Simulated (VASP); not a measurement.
# InSbH2 in VASP: a series of runs

InSbH2 is run at these levels: PBE+D3(BJ); tasks: single point.

Everything below comes from runs of VASP 6.6.1. Logs are shortened: lines on timing, memory, paths and dates and some standing lists are left out, and cuts for length are marked.

## Step 1: The cell of the first run

The cell holds a slab with vacuum, 4 atoms: a = 4.645 Å, b = 4.645 Å, c = 18.775 Å, α = 90.00°, β = 90.00°, γ = 120.00°.

## Step 2: Single point, PBE+D3(BJ)

INCAR reads:

```
SYSTEM = InSbH2
PREC = Accurate ; ENCUT = 400
EDIFF = 1E-6 ; ISMEAR = 0
SIGMA = 0.05 ; LREAL = .False.
LASPH = .True. ; NELM = 120
ALGO = Normal ; ISIF = 2
LWAVE = .False. ; LCHARG = .True.
LDIPOL = .True. ; IDIPOL = 3
DIPOL = 0.5 0.5 0.290 ; GGA = PE
IVDW = 12 ; LELF = .True.
LVHAR = .True. ; LVACPOTAV = .True.
NBANDS = 18 ; GGA_COMPAT = .False.
NELMDL = -8
```

KPOINTS reads:

```
Automatic mesh
0
Gamma
  6 6 1
  0 0 0
```

POSCAR reads:

```
InSbH2
1.0
    4.6453219063      0.0000000000      0.0000000000
   -2.3226609532      4.0229667796      0.0000000000
    0.0000000000      0.0000000000     18.7745581424
In Sb H
1 1 2
Direct
    0.3333333333      0.6666666667      0.2543100139
    0.6666666667      0.3333333333      0.2130542817
    0.0932147891      0.5466075972      0.3464559908
   -0.0932147891      0.4533924028      0.3464559908
```

Potentials or basis: VASP PAW PBE potentials, release 64 (In_d, Sb, H).

On the command line:

```bash
$ cat potpaw_PBE.64/In_d/POTCAR potpaw_PBE.64/Sb/POTCAR potpaw_PBE.64/H/POTCAR > POTCAR
$ mpirun -np 1 vasp_std > vasp.out
```

OUTCAR:

```text
SYSTEM = InSbH2
   PREC = Accurate
   ENCUT = 400
   EDIFF = 1E-6
   ISMEAR = 0
   LREAL = .False.
   LASPH = .True.
   NELM = 120
   ISIF = 2
   GGA = PE
   IVDW = 12
   NELMDL = -8
 IVDW          = 12

 ion  position               nearest neighbor table
   1  0.333  0.667  0.254-   3 1.98   4 2.44   2 2.79   2 2.79   2 2.79
   2  0.667  0.333  0.213-   1 2.79   1 2.79   1 2.79
   3  0.093  0.547  0.346-   4 0.75   1 1.98
   4  0.907  0.453  0.346-   3 0.75   1 2.44

  LATTYP: Found a hexagonal cell.
 ALAT       =     4.6453219063
 C/A-ratio  =     4.0416054089

  Lattice vectors:

 A1 = (   4.6453219063,   0.0000000000,   0.0000000000)
 A2 = (  -2.3226609532,   4.0229667796,   0.0000000000)
 A3 = (   0.0000000000,   0.0000000000,  18.7745581424)

Analysis of symmetry for initial positions (statically):
=====================================================================
 Subroutine PRICEL returns:
 Original cell was already a primitive cell.

 Routine SETGRP: Setting up the symmetry group for a
 hexagonal supercell.

 Subroutine GETGRP returns: Found  2 space group operations
 (whereof  2 operations were pure point group operations)
 out of a pool of 24 trial point group operations.

The static configuration has the point symmetry C_1h.

Analysis of symmetry for dynamics (positions and initial velocities):
=====================================================================
 Subroutine PRICEL returns:
 Original cell was already a primitive cell.

 Routine SETGRP: Setting up the symmetry group for a
 hexagonal supercell.

 Subroutine GETGRP returns: Found  2 space group operations
 (whereof  2 operations were pure point group operations)
 out of a pool of 24 trial point group operations.

The dynamic configuration has the point symmetry C_1h.

 Subroutine INISYM returns: Found  2 space group operations
 (whereof  2 operations are pure point group operations),
 and found     1 'primitive' translations

----------------------------------------------------------------------------------------

                                     Primitive cell

  volume of cell :     350.8585

  direct lattice vectors                    reciprocal lattice vectors
     4.645321906  0.000000000  0.000000000     0.215270334  0.124286385  0.000000000
    -2.322660953  4.022966780  0.000000000     0.000000000  0.248572771  0.000000000
     0.000000000  0.000000000 18.774558142     0.000000000  0.000000000  0.053263570

  length of vectors
     4.645321906  4.645321906 18.774558142     0.248572771  0.248572771  0.053263570

  position of ions in fractional coordinates (direct lattice)
     0.333333333  0.666666667  0.254310014
     0.666666667  0.333333333  0.213054282
     0.093214789  0.546607597  0.346455991
     0.906785211  0.453392403  0.346455991

  ion indices of the primitive-cell ions
   primitive index   ion index
                 1           1
                 2           2
                 3           3
                 4           4

----------------------------------------------------------------------------------------

 KPOINTS: Automatic mesh

Automatic generation of k-mesh.
 Grid dimensions read from file:
 generate k-points for:    6    6    1

 Generating k-lattice:

  Cartesian coordinates                     Fractional coordinates (reciprocal lattice)
     0.035878389  0.020714398  0.000000000     0.166666667  0.000000000  0.000000000
     0.000000000  0.041428795  0.000000000     0.000000000  0.166666667  0.000000000
     0.000000000  0.000000000  0.053263570     0.000000000  0.000000000  1.000000000

  Length of vectors
     0.041428795  0.041428795  0.053263570

  Shift w.r.t. Gamma in fractional coordinates (k-lattice)
     0.000000000  0.000000000  0.000000000

 Subroutine IBZKPT returns following result:
 ===========================================

 Found     13 irreducible k-points:

 Following reciprocal coordinates:
            Coordinates               Weight
  0.000000  0.000000  0.000000      1.000000
  0.166667  0.000000  0.000000      2.000000
  0.000000  0.166667  0.000000      4.000000
  0.333333 -0.000000  0.000000      2.000000
  0.000000  0.333333  0.000000      4.000000
  0.500000  0.000000  0.000000      1.000000
  0.000000  0.500000  0.000000      2.000000
  0.166667  0.166667  0.000000      4.000000
 -0.166667  0.333333  0.000000      2.000000
  0.333333  0.166667  0.000000      4.000000
 -0.166667  0.500000  0.000000      4.000000
  0.500000  0.333333  0.000000      4.000000
  0.333333  0.333333  0.000000      2.000000
   k-points           NKPTS =     13   k-points in BZ     NKDIM =     13   number of bands    NBANDS=     18
   number of dos      NEDOS =    301   number of ions     NIONS =      4
   total plane-waves  NPLWV = 113400
   dimension x,y,z NGX =    30 NGY =   30 NGZ =  126
   dimension x,y,z NGXF=    60 NGYF=   60 NGZF=  252
   ions per type =               1   1   2
   NGX,Y,Z   is equivalent  to a cutoff of  10.74, 10.74, 11.16 a.u.
   NGXF,Y,Z  is equivalent  to a cutoff of  21.47, 21.47, 22.31 a.u.
 SYSTEM =  InSbH2
   PREC   = accura    normal or accurate (medium, high low for compatibility)
   ISTART =      0    job   : 0-new  1-cont  2-samecut
   ICHARG =      2    charge: 1-file 2-atom 10-const
   ISPIN  =      1    spin polarized calculation?
   LNONCOLLINEAR =      F non collinear calculations
   LSORBIT =      F    spin-orbit coupling
   LASPH  =      T    aspherical Exc in radial PAW
   ENCUT  =  400.0 eV  29.40 Ry    5.42 a.u.   7.58  7.58 30.62*2*pi/ulx,y,z
   NELM   =    120;   NELMIN=  2; NELMDL= -8     # of ELM steps
   EDIFF  = 0.1E-05   stopping-criterion for ELM
   LREAL  =      F    real-space projection
   EDIFFG = 0.1E-04   stopping-criterion for IOM
   NSW    =      0    number of steps for IOM
   IBRION =     -1    ionic relax: 0-MD 1-quasi-New 2-CG
   NFREE  =      0    steps in history (QN), initial steepest desc. (CG)
   ISIF   =      2    stress and relaxation
   ISYM   =      2    0-nonsym 1-usesym 2-fastsym
   POTIM  = 0.5000    time-step for ionic-motion
   TEBEG  =    0.0;   TEEND  =   0.0 temperature during run
   PSTRESS=    0.0 pullay stress
   NELECT =      20.0000    total number of electrons
   NUPDOWN=      -1.0000    fix difference up-down
   EMIN   =  10.00;   EMAX   =-10.00  energy-range for DOS
   EFERMI =   0.00;   METHOD = LEGACY
   ISMEAR =     0;   SIGMA  =   0.05  broadening in eV -4-tet -1-fermi 0-gaus
   EFERMI_NEDOS =   21; number of points for ismear=-14 and -15
   IALGO  =     38    algorithm
   IMIX   =      4    mixing-type and parameters
     AMIX     =   0.40;   BMIX     =  1.00
     AMIX_MAG =   1.60;   BMIX_MAG =  1.00
  volume/ion in A,a.u.               =      87.71       591.93
  Fermi-wavevector in a.u.,A,eV,Ry     =   0.630049  1.190620  5.400988  0.396961
  Thomas-Fermi vector in A             =   1.692548
   LORBIT       =      0    0 simple, 1 ext, 2 COOP (PROOUT), +10 PAW based schemes
   GGA     = PE    functional components
   LHFCALC =     F    Hartree Fock is set to
   AEXX    =    0.0000 exact exchange contribution
   IVDW    =    12    specifies the selected vdW correction
   LEPSILON=     F    determine dielectric tensor
   LRPA    =     F    only Hartree local field effects (RPA)
 non-spin polarized calculation
 Gauss-broadening in eV      SIGMA  =   0.05
  energy-cutoff  :      400.00
  volume of cell :      350.86
 maximum number of plane-waves:      6407
   NGX = 15   NGY = 15   NGZ = 61

 dipolmoment           0.000000      0.000000      0.000018 electrons x Angstroem

 number of electron      20.0000005 magnetization

 dipolmoment           0.000000      0.000000     -0.148767 electrons x Angstroem

 Free energy of the ion-electron system (eV)
  ---------------------------------------------------
  ext. energy  EPLUGINS =         0.00000000
  ---------------------------------------------------
  free energy    TOTEN  =       -12.00685359 eV

  energy without entropy =      -12.00685359  energy(sigma->0) =      -12.00685359

 E-fermi :  -2.3703     XC(G=0):  -2.5819

 val. band max:       -2.5668492120   @ k =   0.0000   0.0000   0.0000
 cond. band min:      -2.1751063162   @ k =   0.0000   0.0000   0.0000
 fundamental gap:      0.3917428957
 Fermi energy:        -2.3703179397

 k-point     1 :       0.0000    0.0000    0.0000
  band No.  band energies     occupation
      1     -17.1009      2.00000
      2     -16.9858      2.00000
      3     -16.9759      2.00000
      4     -16.8940      2.00000
      5     -16.8443      2.00000
      6     -12.4248      2.00000
[... 10 lines left out ...]
     17       2.1911      0.00000
     18       3.3940      0.00000

 k-point     2 :       0.1667    0.0000    0.0000
  band No.  band energies     occupation
      1     -17.0995      2.00000
      2     -16.9834      2.00000
      3     -16.9754      2.00000
      4     -16.9013      2.00000
      5     -16.8399      2.00000
      6     -12.2213      2.00000
[... 10 lines left out ...]
     17       2.6756      0.00000
     18       3.6576      0.00000

 k-point     3 :       0.0000    0.1667    0.0000
  band No.  band energies     occupation
      1     -17.0983      2.00000
      2     -16.9942      2.00000
      3     -16.9715      2.00000
      4     -16.8902      2.00000
      5     -16.8448      2.00000
      6     -12.2446      2.00000
[... 10 lines left out ...]
     17       2.5606      0.00000
     18       3.5910      0.00000

 k-point     4 :       0.3333   -0.0000    0.0000
  band No.  band energies     occupation
      1     -17.0978      2.00000
      2     -16.9793      2.00000
      3     -16.9732      2.00000
      4     -16.9160      2.00000
      5     -16.8304      2.00000
      6     -11.6656      2.00000
[... 10 lines left out ...]
     17       3.3456      0.00000
     18       3.9210      0.00000

 k-point     5 :       0.0000    0.3333    0.0000
  band No.  band energies     occupation
      1     -17.0936      2.00000
      2     -17.0084      2.00000
      3     -16.9658      2.00000
      4     -16.8846      2.00000
      5     -16.8429      2.00000
      6     -11.7979      2.00000
[... 10 lines left out ...]
     17       3.3639      0.00000
     18       3.9660      0.00000

 k-point     6 :       0.5000    0.0000    0.0000
  band No.  band energies     occupation
      1     -17.0974      2.00000
      2     -16.9776      2.00000
      3     -16.9715      2.00000
      4     -16.9236      2.00000
      5     -16.8252      2.00000
      6     -11.1440      2.00000
[... 10 lines left out ...]
     17       4.0324      0.00000
     18       4.2820      0.00000

 k-point     7 :       0.0000    0.5000    0.0000
  band No.  band energies     occupation
      1     -17.0914      2.00000
      2     -17.0154      2.00000
      3     -16.9632      2.00000
      4     -16.8831      2.00000
      5     -16.8402      2.00000
      6     -11.4999      2.00000
[... 10 lines left out ...]
     17       3.9741      0.00000
     18       4.1614      0.00000

 k-point     8 :       0.1667    0.1667    0.0000
  band No.  band energies     occupation
      1     -17.0966      2.00000
      2     -16.9939      2.00000
      3     -16.9681      2.00000
      4     -16.9015      2.00000
      5     -16.8369      2.00000
      6     -11.8739      2.00000
[... 10 lines left out ...]
     17       3.1603      0.00000
     18       3.9710      0.00000

 k-point     9 :      -0.1667    0.3333    0.0000
  band No.  band energies     occupation
      1     -17.0939      2.00000
      2     -17.0073      2.00000
      3     -16.9673      2.00000
      4     -16.8804      2.00000
      5     -16.8471      2.00000
      6     -11.9426      2.00000
[... 10 lines left out ...]
     17       3.3350      0.00000
     18       4.0859      0.00000

 k-point    10 :       0.3333    0.1667    0.0000
  band No.  band energies     occupation
      1     -17.0954      2.00000
      2     -16.9928      2.00000
      3     -16.9640      2.00000
      4     -16.9134      2.00000
      5     -16.8293      2.00000
      6     -11.2937      2.00000
[... 10 lines left out ...]
     17       3.7680      0.00000
     18       4.2077      0.00000

 k-point    11 :      -0.1667    0.5000    0.0000
  band No.  band energies     occupation
      1     -17.0907      2.00000
      2     -17.0145      2.00000
      3     -16.9631      2.00000
      4     -16.8836      2.00000
      5     -16.8414      2.00000
      6     -11.5140      2.00000
[... 10 lines left out ...]
     17       3.7864      0.00000
     18       4.0294      0.00000

 k-point    12 :       0.5000    0.3333    0.0000
  band No.  band energies     occupation
      1     -17.0923      2.00000
      2     -17.0091      2.00000
      3     -16.9626      2.00000
      4     -16.8931      2.00000
      5     -16.8368      2.00000
      6     -11.4519      2.00000
[... 10 lines left out ...]
     17       3.7380      0.00000
     18       4.3462      0.00000

 k-point    13 :       0.3333    0.3333    0.0000
  band No.  band energies     occupation
      1     -17.0913      2.00000
      2     -17.0086      2.00000
      3     -16.9608      2.00000
      4     -16.8978      2.00000
      5     -16.8347      2.00000
      6     -11.2288      2.00000
[... 10 lines left out ...]
     17       3.9198      0.00000
     18       4.3397      0.00000

------------------------ aborting loop because EDIFF is reached ----------------------------------------

 Edisp (eV)   -0.37310

 E8    (eV) :    -0.1747

  FORCE on cell =-STRESS in cart. coord.  units (eV):
  Direction    XX          YY          ZZ          XY          YZ          ZX
  --------------------------------------------------------------------------------------
  -------------------------------------------------------------------------------------
  Total       1.03386     0.22133     3.89671     0.70367     0.18478     0.32006
  in kB       4.72108     1.01071    17.79413     3.21327     0.84380     1.46152
  external pressure =        7.84 kB  Pullay stress =        0.00 kB

 VOLUME and BASIS-vectors are now :
 -----------------------------------------------------------------------------
  energy-cutoff  :      400.00
  volume of cell :      350.86
      direct lattice vectors                 reciprocal lattice vectors
     4.645321906  0.000000000  0.000000000     0.215270334  0.124286385  0.000000000
    -2.322660953  4.022966780  0.000000000     0.000000000  0.248572771  0.000000000
     0.000000000  0.000000000 18.774558142     0.000000000  0.000000000  0.053263570

 POSITION                                       TOTAL-FORCE (eV/Angst)
 -----------------------------------------------------------------------------------
     -0.00000      2.68198      4.77456         0.699839      0.404052     -1.098559
      2.32266      1.34099      4.00000        -0.611262     -0.352912     -0.851465
     -0.83657      2.19898      6.50456         0.302168      0.174457      1.533762
      3.15923      1.82398      6.50456        -0.390745     -0.225597      0.416263
 -----------------------------------------------------------------------------------
    total drift:                               -0.000172     -0.000114     -0.000309

  FREE ENERGIE OF THE ION-ELECTRON SYSTEM (eV)
  ---------------------------------------------------
  free  energy   TOTEN  =       -12.3799562060 eV

  energy  without entropy=      -12.3799562056  energy(sigma->0) =      -12.37995621

 vacuum level on the upper side and lower side of the slab         1.270         2.710
```

It took 1.8 min on 1 thread of Intel Xeon (Emerald Rapids), shared host; peak memory 0.35 GiB.

Results:

```yaml
Free_energy: -12.3800 eV
Largest_force: 1.573 eV/Å
Band_gap_on_the_k_mesh: 0.39 eV
Dispersion_energy_per_atom: -0.093 eV
```

Forces in eV/Å, atoms in the order of the input:
```
In   0.700  0.404 -1.099
Sb  -0.611 -0.353 -0.851
H    0.302  0.174  1.534
H   -0.391 -0.226  0.416
```

Levels at points of the mesh, in eV from the valence-band top:
```csv
k point,band 7,band 8,band 9,band 10,band 11,band 12,band 13,band 14
"(0.00, 0.00, 0.00)",-7.50,-1.56,-0.12,0.00,0.39,3.11,3.77,3.79
"(0.50, 0.00, 0.00)",-7.95,-4.44,-1.33,-0.97,1.61,2.30,4.63,5.57
"(0.00, 0.50, 0.00)",-7.38,-4.81,-1.26,-0.07,0.85,2.12,4.95,5.23
```

Caveat: spin-orbit coupling is left out, which moves the levels of the heavy elements.

(Part 1 of 2 ends here.)
